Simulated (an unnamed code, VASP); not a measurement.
# Two plane-wave programs on MgB4C

```
Mg B C
1.0
     2.85547   -3.02967    0.00000
     2.85547    3.02967    0.00000
     0.00000    0.00000    3.38190
Mg B C
1 4 1
Direct
  0.00000 0.00000 0.50000
  0.73176 0.26824 0.76275
  0.26824 0.73176 0.76275
  0.73176 0.26824 0.23725
  0.26824 0.73176 0.23725
  0.00000 0.00000 0.00000
```

Alike in both runs: task relaxation of cell and atoms; functional PBE; k mesh 4 × 4 × 6; occupations gaussian, width 0.1 eV; no spin polarisation.

```csv
,VASP,unnamed code
version,VASP 6.6.1,unnamed code
potentials or method,"VASP PAW PBE potentials, release 64 (Mg_sv, B, C)","scalar-relativistic, plane waves, PAW"
plane-wave cutoff (eV),840,420
valence electrons in the cell,26,26
```

The unnamed code gave:

* gap on the k mesh at the Fermi level, each at its own relaxed structure (eV): none
* relaxed volume (Å³/atom): 14.95
* relaxed length of the cell vector where the two differ most in proportion (Å): 5.188

Task: Estimate VASP's values.

Result: gap on the k mesh at the Fermi level, each at its own relaxed structure (eV): none; relaxed volume (Å³/atom): 8.42; relaxed length of the cell vector where the two differ most in proportion (Å): 4.573.

A gap of «none» marks a metal or a gap that the smearing closes. One of these differences is far larger than is usual between the two programs; its cause wasn't traced.

The k mesh is coarse, so the values compare programs but aren't converged.

Time and hardware:

|  | VASP | unnamed code |
| --- | --- | --- |
| wall time | not given | 25 s |
| run on | 1 core | 1 thread |
| processor | Intel Xeon 6975P-C (Granite Rapids) | Intel Xeon 6975P-C (Granite Rapids) |
| launch command | `mpirun -np 1 vasp_std > vasp.out` | `dft run input.yaml --threads 1 --pin off --max-ram 2048MiB --backend cpu --events-out ev --progress --plain --runs-dir out` |

Each run was timed once on a shared host, so it is rough. The unnamed code's time covers its whole relaxation, of 18 steps. The unnamed code was a development build. These times show the scale of the cost.
